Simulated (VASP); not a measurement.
**Ga2AsP: single point with PBE**

The system is Ga2AsP.

```
P Ga As
1.0
     3.93209    0.00000    0.00000
     0.00000    3.93209    0.00000
     0.00000    0.00000   11.10391
P Ga As
2 4 2
Direct
  0.50000 0.00000 0.12071
  0.00000 0.50000 0.87929
  0.50000 0.50000 0.00000
  0.00000 0.00000 0.75873
  0.50000 0.50000 0.50000
  0.00000 0.00000 0.24127
  0.50000 0.00000 0.62926
  0.00000 0.50000 0.37074
```

```yaml
Program: VASP 6.6.1
Task: single point
Functional: PBE
Potentials_or_basis: VASP PAW PBE potentials, release 64 (P, Ga_d, As)
Cutoff: 520 eV
k_mesh: 6 × 6 × 2
Occupations: gaussian, width 0.01 eV
Spin: no spin polarisation
Dipole_correction: no
Further_INCAR_settings: ALGO = Normal; EDIFF = 1e-07; NBANDS = 46
```

```json
{
 "Pressure": "2.7 GPa",
 "Largest force": "0.075 eV/Å",
 "Band gap on the k mesh": "1.08 eV"
}
```

Forces on the atoms (eV/Å):
```
P    0.000  0.000 -0.006
P    0.000  0.000  0.006
Ga   0.000  0.000  0.000
Ga   0.000  0.000  0.075
Ga   0.000  0.000  0.000
Ga   0.000  0.000 -0.075
As   0.000  0.000  0.006
As   0.000  0.000 -0.006
```

Levels at points of the mesh, in eV from the valence-band top:
```csv
k point,band 33,band 34,band 35,band 36,band 37,band 38,band 39,band 40
"(0.00, 0.00, 0.00)",-1.65,-0.04,0.00,0.00,1.08,1.49,1.52,2.03
"(0.50, 0.00, 0.00)",-1.16,-1.16,-0.92,-0.91,1.27,1.27,2.87,2.88
"(0.50, 0.50, 0.00)",-2.70,-2.69,-2.69,-2.69,1.53,1.53,1.71,1.71
"(0.00, 0.00, 0.50)",-0.84,-0.84,-0.50,-0.50,1.38,1.52,2.30,2.39
"(0.50, 0.00, 0.50)",-1.51,-1.50,-0.92,-0.91,2.20,2.21,2.40,2.40
"(0.50, 0.50, 0.50)",-3.14,-3.09,-2.99,-2.99,2.49,2.49,2.79,2.79
```

Run time: 110 s on 1 thread of Intel(R) Xeon(R) 6975P-C (Granite Rapids), with other jobs on the host, peak memory 0.33 GiB.

A k mesh can miss the band edges.
